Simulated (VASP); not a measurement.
A run of VASP 6.6.1 is set up as follows.

The input INCAR:

```
PREC     = Accurate       # precision mode
ENCUT    = 600            # plane-wave cutoff, eV
EDIFF    = 1E-8           # SCF threshold, eV
ISMEAR   = 0              # smearing method
SIGMA    = 0.01           # smearing width, eV
LREAL    = F              # projectors in reciprocal space
LASPH    = T              # aspherical terms in the spheres
NELM     = 120            # most SCF steps
ALGO     = Normal         # electronic algorithm
ISIF     = 2              # what is computed and relaxed
LWAVE    = F              # write WAVECAR
LCHARG   = F              # write CHGCAR
GGA      = PS             # functional
NBANDS   = 11             # bands
IBRION   = 8              # ionic algorithm
NSW      = 1              # ionic steps
LEPSILON = T              # dielectric tensor by DFPT
GGA_COMPAT= F
```

Contents of KPOINTS:

```
Automatic mesh
0
Gamma
  10 10 10
```

Contents of POSCAR:

```
SiC
1.0
    0.0000000000      2.1784203317      2.1784203317
    2.1784203317      0.0000000000      2.1784203317
    2.1784203317      2.1784203317      0.0000000000
Si C
1 1
Direct
    0.0000000000      0.0000000000      0.0000000000
    0.2500000000      0.2500000000      0.2500000000
```

Potentials or basis: VASP PAW PBE potentials, release 64 (Si, C).

Command:

```sh
$ cat potpaw_PBE.64/Si/POTCAR potpaw_PBE.64/C/POTCAR > POTCAR
$ mpirun -np 1 vasp_std > vasp.out
```

Problem. What does it give for the electronic dielectric tensor (diagonal)?

Solution. 7.11.

Problem. What does it give for the Born charges (mean of the diagonal)?

Solution. Si +2.70; C -2.70 e.

Problem. What does it give for the highest phonon frequency at Γ, LO-TO splitting left out?

Solution. 788 cm⁻¹.

Born effective charge tensors (e):
atom 1, Si
```
2.70 0.00 0.00
0.00 2.70 0.00
0.00 0.00 2.70
```
atom 2, C
```
-2.70  0.00  0.00
 0.00 -2.70  0.00
 0.00  0.00 -2.70
```

Run time: the PBEsol phonon run behind this needed 5.9 min of wall time on one MPI rank of Intel Xeon Platinum 8259CL (Skylake/Cascade Lake). The host was shared, so the time is rough.
